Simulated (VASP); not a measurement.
# SrAgSn (P1) in VASP: single point with r2SCAN

Aim: the single point of SrAgSn with r2SCAN.

All numbers are computed with VASP 6.6.1; they aren't measurements. Logs are shortened: lines on timing, memory, paths and dates and some standing lists are left out, and cuts for length are marked.

## (1) The cell of the first run

The typed cell holds 6 atoms: a = 4.871 Å, b = 4.835 Å, c = 8.464 Å, α = 90.63°, β = 89.15°, γ = 121.03°.

## (2) Single point, r2SCAN

Contents of POSCAR:

```
SrAgSn
1.0
    4.8704326000     -0.0332989100      0.0361742000
   -2.4640533400      4.1599380400     -0.0263396400
    0.0629110000     -0.0165729600      8.4642395600
Sr Ag Sn
2 2 2
Direct
    0.0220900000      0.9916790000      0.0095310000
    0.0224790000      0.0280910000      0.4920740000
    0.3486230000      0.6715540000      0.2522930000
    0.6637420000      0.3376960000      0.7841280000
    0.3422450000      0.6920920000      0.7701170000
    0.6876980000      0.3644070000      0.2546530000
```

Contents of INCAR.step1:

```
ALGO = Normal
EDIFF = 1E-4
ENCUT = 520
GGA = PE
ISMEAR = 0
LASPH = T
LCHARG = F
LREAL = F
LWAVE = T
NBANDS = 44
NELM = 100
PREC = Accurate
SIGMA = 0.0137
```

Contents of INCAR.step2:

```
ALGO = Normal
EDIFF = 1E-7
ENCUT = 520
ISIF = 2
ISMEAR = 0
ISTART = 1
LASPH = T
LCHARG = F
LMIXTAU = T
LREAL = F
LWAVE = F
METAGGA = R2SCAN
NBANDS = 44
NELM = 100
PREC = Accurate
SIGMA = 0.0137
```

Contents of KPOINTS:

```
Automatic mesh
0
Gamma
  4 4 2
  0.5 0 0.5
```

Potentials or basis: VASP PAW PBE potentials, release 64 (Sr_sv, Ag, Sn_d).

Run with:

```
cat potpaw_PBE.64/Sr_sv/POTCAR potpaw_PBE.64/Ag/POTCAR potpaw_PBE.64/Sn_d/POTCAR > POTCAR
cp INCAR.step1 INCAR
mpirun -np 1 vasp_std > vasp.out
cp INCAR.step2 INCAR
mpirun -np 1 vasp_std > vasp.out
```

OUTCAR:

```text
EDIFF = 1E-7
   ENCUT = 520
   ISIF = 2
   ISMEAR = 0
   ISTART = 1
   LASPH = T
   LREAL = F
   METAGGA = R2SCAN
   NELM = 100
   PREC = Accurate

 ion  position               nearest neighbor table
   1  0.022  0.992  0.010-   4 3.27   5 3.29   4 3.31   6 3.33   3 3.44   3 3.47   3 3.48   6 3.49
                             5 3.52   5 3.55   4 3.56   6 3.61   2 4.09   2 4.39
   2  0.022  0.028  0.492-   3 3.36   6 3.40   6 3.41   3 3.49   6 3.50   3 3.50   5 3.61   5 3.66
                             4 3.67   5 3.67   4 3.73   4 3.79   1 4.09   1 4.39
   3  0.349  0.672  0.252-   6 2.73   6 2.76   6 2.87   2 3.36   1 3.44   1 3.47   1 3.48   2 3.49
                             2 3.50
   4  0.664  0.338  0.784-   5 2.68   5 2.83   5 2.86   1 3.27   1 3.31   1 3.56   2 3.67   2 3.73
                             2 3.79
   5  0.342  0.692  0.770-   4 2.68   4 2.83   4 2.86   1 3.29   1 3.52   1 3.55   2 3.61   2 3.66
                             2 3.67
   6  0.688  0.364  0.255-   3 2.73   3 2.76   3 2.87   1 3.33   2 3.40   2 3.41   1 3.49   2 3.50
                             1 3.61

  LATTYP: Found a triclinic cell.
 ALAT       =     4.7770187744
 B/A-ratio  =     2.4747433765
 C/A-ratio  =     1.0196067869
 COS(alpha) =     0.0009675811
 COS(beta)  =     0.4978246086
 COS(gamma) =     0.6060020184

  Lattice vectors:

 A1 = (   2.4063792600,   4.1266391300,   0.0098345600)
 A2 = (   0.0052369200,   8.2700042100,   8.4477344800)
 A3 = (   4.8704326000,  -0.0332989100,   0.0361742000)

Analysis of symmetry for initial positions (statically):
=====================================================================
 Subroutine PRICEL returns:
 Original cell was already a primitive cell.

 Routine SETGRP: Setting up the symmetry group for a
 triclinic supercell.

 Subroutine GETGRP returns: Found  1 space group operations
 (whereof  1 operations were pure point group operations)
 out of a pool of  2 trial point group operations.

The static configuration has the point symmetry C_1 .

Analysis of symmetry for dynamics (positions and initial velocities):
=====================================================================
 Subroutine PRICEL returns:
 Original cell was already a primitive cell.

 Routine SETGRP: Setting up the symmetry group for a
 triclinic supercell.

 Subroutine GETGRP returns: Found  1 space group operations
 (whereof  1 operations were pure point group operations)
 out of a pool of  2 trial point group operations.

The dynamic configuration has the point symmetry C_1 .

 Subroutine INISYM returns: Found  1 space group operations
 (whereof  1 operations are pure point group operations),
 and found     1 'primitive' translations

----------------------------------------------------------------------------------------

                                     Primitive cell

  volume of cell :     170.7868

  direct lattice vectors                    reciprocal lattice vectors
     4.870432600 -0.033298910  0.036174200     0.206165032  0.122109408 -0.001293245
    -2.464053340  4.159938040 -0.026339640     0.001646792  0.241366554  0.000460355
     0.062911000 -0.016572960  8.464239560    -0.000875977  0.000229235  0.118151064

  length of vectors
     4.870680764  4.835011596  8.464489576     0.239617196  0.241372611  0.118154533

  position of ions in fractional coordinates (direct lattice)
     0.022090000  0.991679000  0.009531000
     0.022479000  0.028091000  0.492074000
     0.348623000  0.671554000  0.252293000
     0.663742000  0.337696000  0.784128000
     0.342245000  0.692092000  0.770117000
     0.687698000  0.364407000  0.254653000

  ion indices of the primitive-cell ions
   primitive index   ion index
                 1           1
                 2           2
                 3           3
                 4           4
                 5           5
                 6           6

----------------------------------------------------------------------------------------

 KPOINTS: Automatic mesh

Automatic generation of k-mesh.
 Grid dimensions read from file:
 generate k-points for:    4    4    2

 Generating k-lattice:

  Cartesian coordinates                     Fractional coordinates (reciprocal lattice)
     0.051541258  0.030527352 -0.000323311     0.250000000  0.000000000  0.000000000
     0.000411698  0.060341638  0.000115089    -0.000000000  0.250000000  0.000000000
    -0.000437989  0.000114617  0.059075532     0.000000000 -0.000000000  0.500000000

  Length of vectors
     0.059904299  0.060343153  0.059077267

  Shift w.r.t. Gamma in fractional coordinates (k-lattice)
     0.500000000  0.000000000  0.500000000

 Subroutine IBZKPT returns following result:
 ===========================================

 Found     16 irreducible k-points:

 Following reciprocal coordinates:
            Coordinates               Weight
  0.125000 -0.000000  0.250000      2.000000
  0.375000  0.000000  0.250000      2.000000
 -0.375000  0.000000  0.250000      2.000000
 -0.125000 -0.000000  0.250000      2.000000
  0.125000  0.250000  0.250000      2.000000
  0.375000  0.250000  0.250000      2.000000
[... 8 lines left out ...]
 -0.375000 -0.250000  0.250000      2.000000
 -0.125000 -0.250000  0.250000      2.000000
   k-points           NKPTS =     16   k-points in BZ     NKDIM =     16   number of bands    NBANDS=     44
   number of dos      NEDOS =    301   number of ions     NIONS =      6
   total plane-waves  NPLWV =  82944
   dimension x,y,z NGX =    36 NGY =   36 NGZ =   64
   dimension x,y,z NGXF=    72 NGYF=   72 NGZF=  128
   ions per type =               2   2   2
   NGX,Y,Z   is equivalent  to a cutoff of  12.29, 12.38, 12.57 a.u.
   NGXF,Y,Z  is equivalent  to a cutoff of  24.58, 24.76, 25.14 a.u.
 SYSTEM =  unknown system
   PREC   = accura    normal or accurate (medium, high low for compatibility)
   ISTART =      1    job   : 0-new  1-cont  2-samecut
   ICHARG =      0    charge: 1-file 2-atom 10-const
   ISPIN  =      1    spin polarized calculation?
   LNONCOLLINEAR =      F non collinear calculations
   LSORBIT =      F    spin-orbit coupling
   LASPH  =      T    aspherical Exc in radial PAW
   ENCUT  =  520.0 eV  38.22 Ry    6.18 a.u.   9.06  8.99 15.74*2*pi/ulx,y,z
   NELM   =    100;   NELMIN=  2; NELMDL=  0     # of ELM steps
   EDIFF  = 0.1E-06   stopping-criterion for ELM
   LREAL  =      F    real-space projection
   EDIFFG = 0.1E-05   stopping-criterion for IOM
   NSW    =      0    number of steps for IOM
   IBRION =     -1    ionic relax: 0-MD 1-quasi-New 2-CG
   NFREE  =      0    steps in history (QN), initial steepest desc. (CG)
   ISIF   =      2    stress and relaxation
   ISYM   =      2    0-nonsym 1-usesym 2-fastsym
   POTIM  = 0.5000    time-step for ionic-motion
   TEBEG  =    0.0;   TEEND  =   0.0 temperature during run
   PSTRESS=    0.0 pullay stress
   NELECT =      70.0000    total number of electrons
   NUPDOWN=      -1.0000    fix difference up-down
   EMIN   =  10.00;   EMAX   =-10.00  energy-range for DOS
   EFERMI =   0.00;   METHOD = LEGACY
   ISMEAR =     0;   SIGMA  =   0.01  broadening in eV -4-tet -1-fermi 0-gaus
   EFERMI_NEDOS =   21; number of points for ismear=-14 and -15
   IALGO  =     38    algorithm
   IMIX   =      4    mixing-type and parameters
     AMIX     =   0.40;   BMIX     =  1.00
     AMIX_MAG =   1.60;   BMIX_MAG =  1.00
  volume/ion in A,a.u.               =      28.46       192.09
  Fermi-wavevector in a.u.,A,eV,Ry     =   1.216063  2.298026 20.120418  1.478809
  Thomas-Fermi vector in A             =   2.351429
   LORBIT       =      0    0 simple, 1 ext, 2 COOP (PROOUT), +10 PAW based schemes
   METAGGA = R2SCAN    functional components
   LHFCALC =     F    Hartree Fock is set to
   AEXX    =    0.0000 exact exchange contribution
   IVDW    =     0    specifies the selected vdW correction
   LEPSILON=     F    determine dielectric tensor
   LRPA    =     F    only Hartree local field effects (RPA)
 non-spin polarized calculation
 Gauss-broadening in eV      SIGMA  =   0.01
  energy-cutoff  :      520.00
  volume of cell :      170.79
 maximum number of plane-waves:      4616
   NGX = 19   NGY = 17   NGZ = 31

 number of electron      70.0000003 magnetization

 Free energy of the ion-electron system (eV)
  ---------------------------------------------------
  ext. energy  EPLUGINS =         0.00000000
  ---------------------------------------------------
  free energy    TOTEN  =      -125.30897805 eV

  energy without entropy =     -125.30897798  energy(sigma->0) =     -125.30897802

 E-fermi :   4.9108     XC(G=0): -10.3021

 val. band max:        4.8685754141   @ k =   0.3750   0.5000   0.2500
 cond. band min:       4.9538528146   @ k =  -0.1250   0.2500   0.2500
 fundamental gap:      0.0852774005
 Fermi energy:         4.9108124122

 k-point     1 :       0.1250   -0.0000    0.2500
  band No.  band energies     occupation
      1     -32.0370      2.00000
      2     -31.7356      2.00000
      3     -16.5377      2.00000
      4     -16.5270      2.00000
      5     -16.5221      2.00000
      6     -16.5109      2.00000
[... 36 lines left out ...]
     43       8.8931      0.00000
     44       9.2927      0.00000

 k-point     2 :       0.3750    0.0000    0.2500
  band No.  band energies     occupation
      1     -32.0357      2.00000
      2     -31.7342      2.00000
      3     -16.5358      2.00000
      4     -16.5275      2.00000
      5     -16.5234      2.00000
      6     -16.5121      2.00000
[... 36 lines left out ...]
     43       9.5982      0.00000
     44      10.1506      0.00000

 k-point     3 :      -0.3750    0.0000    0.2500
  band No.  band energies     occupation
      1     -32.0357      2.00000
      2     -31.7342      2.00000
      3     -16.5358      2.00000
      4     -16.5275      2.00000
      5     -16.5234      2.00000
      6     -16.5121      2.00000
[... 36 lines left out ...]
     43       9.5581      0.00000
     44      10.2609      0.00000

 k-point     4 :      -0.1250   -0.0000    0.2500
  band No.  band energies     occupation
      1     -32.0370      2.00000
      2     -31.7356      2.00000
      3     -16.5377      2.00000
      4     -16.5270      2.00000
      5     -16.5221      2.00000
      6     -16.5109      2.00000
[... 506 lines left out ...]
     43       9.6317      0.00000
     44      10.0721      0.00000

 k-point    15 :      -0.3750   -0.2500    0.2500
  band No.  band energies     occupation
      1     -32.0352      2.00000
      2     -31.7337      2.00000
      3     -16.5352      2.00000
      4     -16.5274      2.00000
      5     -16.5238      2.00000
      6     -16.5126      2.00000
[... 36 lines left out ...]
     43       9.8444      0.00000
     44      10.3144      0.00000

 k-point    16 :      -0.1250   -0.2500    0.2500
  band No.  band energies     occupation
      1     -32.0358      2.00000
      2     -31.7343      2.00000
      3     -16.5356      2.00000
      4     -16.5272      2.00000
      5     -16.5237      2.00000
      6     -16.5142      2.00000
[... 36 lines left out ...]
     43       9.6901      0.00000
     44       9.9501      0.00000

------------------------ aborting loop because EDIFF is reached ----------------------------------------

  FORCE on cell =-STRESS in cart. coord.  units (eV):
  Direction    XX          YY          ZZ          XY          YZ          ZX
  --------------------------------------------------------------------------------------
  -------------------------------------------------------------------------------------
  Total        0.7002713      1.8574403     -0.3436793      0.8838980      0.0613355     -0.7796029
  in kB        6.5693517     17.4249291     -3.2241077      8.2919809      0.5753979     -7.3135735
  external PRESSURE =       6.9233910 kB  Pullay stress =       0.0000000 kB

 VOLUME and BASIS-vectors are now :
 -----------------------------------------------------------------------------
  energy-cutoff  :      520.00
  volume of cell :      170.79
      direct lattice vectors                 reciprocal lattice vectors
     4.870432600 -0.033298910  0.036174200     0.206165032  0.122109408 -0.001293245
    -2.464053340  4.159938040 -0.026339640     0.001646792  0.241366554  0.000460355
     0.062911000 -0.016572960  8.464239560    -0.000875977  0.000229235  0.118151064

 POSITION                                       TOTAL-FORCE (eV/Angst)
 -----------------------------------------------------------------------------------
     -2.33536      4.12443      0.05535        -0.435568      0.438956      0.125690
      0.07122      0.10795      4.16511        -0.064423     -0.047057      0.604770
      0.05907      2.77783      2.13039        -0.186386      0.299597     -0.044429
      2.44994      1.36970      6.65216         0.070815      0.486470     -0.270319
      0.00998      2.85490      6.51261         0.334677     -0.645949     -0.314720
      2.46749      1.48879      2.17072         0.280885     -0.532017     -0.100993
 -----------------------------------------------------------------------------------
    total drift:                                0.000061      0.000018      0.000120

  FREE ENERGIE OF THE ION-ELECTRON SYSTEM (eV)
  ---------------------------------------------------
  free  energy   TOTEN  =      -125.3089780516 eV

  energy  without entropy=     -125.3089779786  energy(sigma->0) =     -125.30897802
```

It took 5.1 min on 1 thread of Intel Xeon Platinum 8488C (Sapphire Rapids), shared host; peak memory 0.35 GiB.

What came out:

```yaml
Free_energy: -125.3090 eV
Pressure: 0.7 GPa
Largest_force: 0.793 eV/Å
Band_gap_on_the_k_mesh: zero (bands 35 and 36 overlap by 0.59 eV)
```

Forces on the atoms (eV/Å):
```
Sr  -0.436  0.439  0.126
Sr  -0.064 -0.047  0.605
Ag  -0.186  0.300 -0.044
Ag   0.071  0.486 -0.270
Sn   0.335 -0.646 -0.315
Sn   0.281 -0.532 -0.101
```

Stress tensor (GPa, compression positive):
```
 0.66  0.83 -0.73
 0.83  1.74  0.06
-0.73  0.06 -0.32
```

Caveat: the k points lie up to 0.38 Å⁻¹ apart, too coarse for converged energies and pressures of a metal; the PAW data sets were made with another functional, which shifts forces and pressure a little; spin-orbit coupling is left out, which moves the levels of the heavy elements.
